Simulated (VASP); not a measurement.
# Ge8Mo3W in VASP: single point with PBE

Aim: the single point of Ge8Mo3W with PBE.

Program: VASP 6.6.1. These are calculated values, not measurements. Logs are shortened: lines on timing, memory, paths and dates and some standing lists are left out, and cuts for length are marked.

## 1. The cell of the first run

The typed cell holds 12 atoms: a = 4.721 Å, b = 4.721 Å, c = 8.288 Å, α = 90.02°, β = 89.99°, γ = 90.11°.

## 2. Single point, PBE

Contents of INCAR:

```
SYSTEM = Ge8Mo3W
  PREC = Accurate
  ENCUT = 520
  EDIFF = 1E-6
  ISMEAR = 0
  SIGMA = 0.2
  LREAL = .FALSE.
  LASPH = .TRUE.
  NELM = 60
  ALGO = Fast
  ISIF = 2
  LWAVE = .FALSE.
  LCHARG = .TRUE.
  GGA = PE
  LVHAR = .TRUE.
  NBANDS = 96
  KPAR = 4
```

Contents of KPOINTS:

```
regular mesh
0
G
  6 6 4
  0 0 0
```

Contents of POSCAR:

```
Ge8Mo3W
1.0
    4.7214370668     -0.0044929714      0.0004118774
   -0.0043248366      4.7210801985     -0.0007416162
    0.0008892072     -0.0013651626      8.2884134214
Ge Mo W
8 3 1
Direct
    0.0000138831     -0.0000354340      0.3383273717
   -0.0000045255      0.4999742895      0.8377769549
    0.4999710771      0.0000272046      0.8377566847
    0.5000713198      0.4999064922      0.3387071796
   -0.0000579959      0.0000749229      0.6616700732
    0.0000487282      0.5000233834      0.1622261921
    0.4999639221     -0.0000636019      0.1622203550
    0.4999797657      0.5000733504      0.6612982381
    0.0000202905      0.0000694576     -0.0000015637
    0.0000193193      0.5000280007      0.5000014462
    0.4999449904     -0.0000612501      0.4999996009
    0.5000292253      0.4999831848      0.0000174672
```

Potentials or basis: VASP PAW PBE potentials, release 64 (Ge_d, Mo_sv, W_sv).

On the command line:

```console
$ cat potpaw_PBE.64/Ge_d/POTCAR potpaw_PBE.64/Mo_sv/POTCAR potpaw_PBE.64/W_sv/POTCAR > POTCAR
$ mpirun -np 4 vasp_std > vasp.out
```

OUTCAR:

```text
SYSTEM = Ge8Mo3W
   PREC = Accurate
   ENCUT = 520
   EDIFF = 1E-6
   ISMEAR = 0
   LREAL = .FALSE.
   LASPH = .TRUE.
   NELM = 60
   ISIF = 2
   GGA = PE

 ion  position               nearest neighbor table
   1  0.000  1.000  0.338-   5 2.68  10 2.71  11 2.71  10 2.71  11 2.71   6 2.77   7 2.78   7 2.78
                             6 2.78   9 2.80
   2  1.000  0.500  0.838-   6 2.69  12 2.72   9 2.72   9 2.72  12 2.72   5 2.77   5 2.78   8 2.78
                             8 2.78  10 2.80
   3  0.500  0.000  0.838-   7 2.69  12 2.72   9 2.72   9 2.72  12 2.72   5 2.78   5 2.78   8 2.78
                             8 2.78  11 2.80
   4  0.500  0.500  0.339-   8 2.67  11 2.71  10 2.71  10 2.71  11 2.71   7 2.78   6 2.78   6 2.78
                             7 2.78  12 2.81
   5  1.000  0.000  0.662-   1 2.68  10 2.71  11 2.71  10 2.71  11 2.71   2 2.77   3 2.78   3 2.78
                             2 2.78   9 2.80
   6  0.000  0.500  0.162-   2 2.69   9 2.72  12 2.72  12 2.72   9 2.72   1 2.77   1 2.78   4 2.78
                             4 2.78  10 2.80
   7  0.500  1.000  0.162-   3 2.69  12 2.72   9 2.72   9 2.72  12 2.72   1 2.78   1 2.78   4 2.78
                             4 2.78  11 2.80
   8  0.500  0.500  0.661-   4 2.67  11 2.71  10 2.71  11 2.71  10 2.71   3 2.78   2 2.78   2 2.78
                             3 2.78  12 2.81
   9  0.000  0.000  1.000-   6 2.72   3 2.72   2 2.72   2 2.72   7 2.72   7 2.72   6 2.72   3 2.72
                             5 2.80   1 2.80  12 3.34  12 3.34  12 3.34  12 3.34
  10  0.000  0.500  0.500-   8 2.71   4 2.71   4 2.71   8 2.71   5 2.71   1 2.71   1 2.71   5 2.71
                             6 2.80   2 2.80  11 3.33  11 3.34  11 3.34  11 3.34
  11  0.500  1.000  0.500-   4 2.71   8 2.71   8 2.71   4 2.71   5 2.71   1 2.71   1 2.71   5 2.71
                             3 2.80   7 2.80  10 3.33  10 3.34  10 3.34  10 3.34
  12  0.500  0.500  0.000-   7 2.72   3 2.72   6 2.72   2 2.72   6 2.72   7 2.72   2 2.72   3 2.72
                             4 2.81   8 2.81   9 3.34   9 3.34   9 3.34   9 3.34

  LATTYP: Found a base centered monoclinic cell.
 ALAT       =    26.0193886324
 B/A-ratio  =     0.2563716224
 C/A-ratio  =     0.6045506807
 COS(beta)  =    -0.9907993643

  Lattice vectors:

 A1 = (  -9.4480881774,   4.7314313039,  -8.2899787924)
 A2 = (  -4.7309759472,   9.4480185310,  -8.2903085312)
 A3 = (   9.4524130140,  -9.4525115024,   8.2907204086)

Analysis of symmetry for initial positions (statically):
=====================================================================
 Subroutine PRICEL returns:
 Original cell was already a primitive cell.

 Routine SETGRP: Setting up the symmetry group for a
 base centered monoclinic supercell.

 Subroutine GETGRP returns: Found  1 space group operations
 (whereof  1 operations were pure point group operations)
 out of a pool of  4 trial point group operations.

The static configuration has the point symmetry C_1 .
[... 172 lines left out ...]
     AMIX_MAG =   1.60;   BMIX_MAG =  1.00
  volume/ion in A,a.u.               =      15.40       103.90
  Fermi-wavevector in a.u.,A,eV,Ry     =   1.586046  2.997192 34.226017  2.515541
  Thomas-Fermi vector in A             =   2.685417
   LORBIT       =      0    0 simple, 1 ext, 2 COOP (PROOUT), +10 PAW based schemes
   GGA     = PE    functional components
   LHFCALC =     F    Hartree Fock is set to
   AEXX    =    0.0000 exact exchange contribution
   IVDW    =     0    specifies the selected vdW correction
   LEPSILON=     F    determine dielectric tensor
   LRPA    =     F    only Hartree local field effects (RPA)
 non-spin polarized calculation
 RMM-DIIS sequential band-by-band and
 Gauss-broadening in eV      SIGMA  =   0.20
  energy-cutoff  :      520.00
  volume of cell :      184.75
 maximum number of plane-waves:      5025
   NGX = 17   NGY = 17   NGZ = 31

 number of electron     168.0000093 magnetization

 Free energy of the ion-electron system (eV)
  ---------------------------------------------------
  ext. energy  EPLUGINS =         0.00000000
  ---------------------------------------------------
  free energy    TOTEN  =       -82.94423931 eV

  energy without entropy =      -82.88466002  energy(sigma->0) =      -82.91444967

 E-fermi :  10.0841     XC(G=0): -12.7629

 val. band max:       10.0780138557   @ k =  -0.3333   0.3333   0.0000
 cond. band min:      10.0847093296   @ k =   0.5000   0.5000   0.5000
 fundamental gap:      0.0066954739
 Fermi energy:        10.0840572579

 k-point     1 :       0.0000    0.0000    0.0000
  band No.  band energies     occupation
      1     -63.8998      2.00000
      2     -50.7708      2.00000
      3     -50.7512      2.00000
      4     -50.7314      2.00000
      5     -28.1559      2.00000
      6     -28.1539      2.00000
[... 2365 lines left out ...]
     95      13.3700      0.00000
     96      13.8820      0.00000

 [... further k-points ...]

------------------------ aborting loop because EDIFF is reached ----------------------------------------

  FORCE on cell =-STRESS in cart. coord.  units (eV):
  Direction    XX          YY          ZZ          XY          YZ          ZX
  --------------------------------------------------------------------------------------
  -------------------------------------------------------------------------------------
  Total        0.3314073      0.3578406      0.2827080      0.2198377      0.0539331     -0.0324920
  in kB        2.8739951      3.1032274      2.4516701      1.9064536      0.4677128     -0.2817739
  external PRESSURE =       2.8096309 kB  Pullay stress =       0.0000000 kB

 VOLUME and BASIS-vectors are now :
 -----------------------------------------------------------------------------
  energy-cutoff  :      520.00
  volume of cell :      184.75
      direct lattice vectors                 reciprocal lattice vectors
     4.721437067 -0.004492971  0.000411877     0.211800108  0.000194020 -0.000022691
    -0.004324837  4.721080199 -0.000741616     0.000201564  0.211816122  0.000034866
     0.000889207 -0.001365163  8.288413421    -0.000010507  0.000018943  0.120650357

 POSITION                                       TOTAL-FORCE (eV/Angst)
 -----------------------------------------------------------------------------------
     -0.00396      4.72045      2.80346        -0.001117      0.001432     -0.009596
      4.72000      2.35478      6.94388         0.000457      0.002735      0.004122
      2.36133     -0.00326      6.94388         0.000539     -0.001003      0.005597
      2.35919      2.35739      2.80718        -0.001665      0.001694     -0.003260
      4.72175     -0.00504      5.48461         0.001148     -0.002420      0.009466
     -0.00179      2.36043      1.34423        -0.001061     -0.000760     -0.003695
      2.35637      4.71831      1.34401         0.001850      0.001676     -0.003824
      2.35905      2.35774      5.48095         0.000473     -0.002304      0.003045
      0.00098     -0.00104      8.28840        -0.002031     -0.003876     -0.000311
     -0.00163      2.35999      4.14385        -0.001249     -0.001488      0.000190
      2.35658      4.71786      4.14367         0.003221      0.003535      0.000144
      2.35869      2.35821     -0.00002        -0.000566      0.000780     -0.001879
 -----------------------------------------------------------------------------------
    total drift:                                0.000084     -0.000087     -0.000010

  FREE ENERGIE OF THE ION-ELECTRON SYSTEM (eV)
  ---------------------------------------------------
  free  energy   TOTEN  =       -82.9442393122 eV

  energy  without entropy=      -82.8846600235  energy(sigma->0) =      -82.91444967
```

It took 21 min on 4 MPI ranks of Oxide Virtual Turin-like, shared host; peak memory 0.96 GiB.

What came out:

```
Free energy            : -82.9442 eV
Pressure               : 0.3 GPa
Largest force          : 0.010 eV/Å
Band gap on the k mesh : zero (bands 84 and 85 overlap by 0.74 eV)
```

Forces in eV/Å, atoms in the order of the input:
```
Ge  -0.001  0.001 -0.010
Ge   0.000  0.003  0.004
Ge   0.001 -0.001  0.006
Ge  -0.002  0.002 -0.003
Ge   0.001 -0.002  0.009
Ge  -0.001 -0.001 -0.004
Ge   0.002  0.002 -0.004
Ge   0.000 -0.002  0.003
Mo  -0.002 -0.004  0.000
Mo  -0.001 -0.001  0.000
Mo   0.003  0.004  0.000
W   -0.001  0.001 -0.002
```

Caveat: spin-orbit coupling is left out, which moves the levels of the heavy elements.
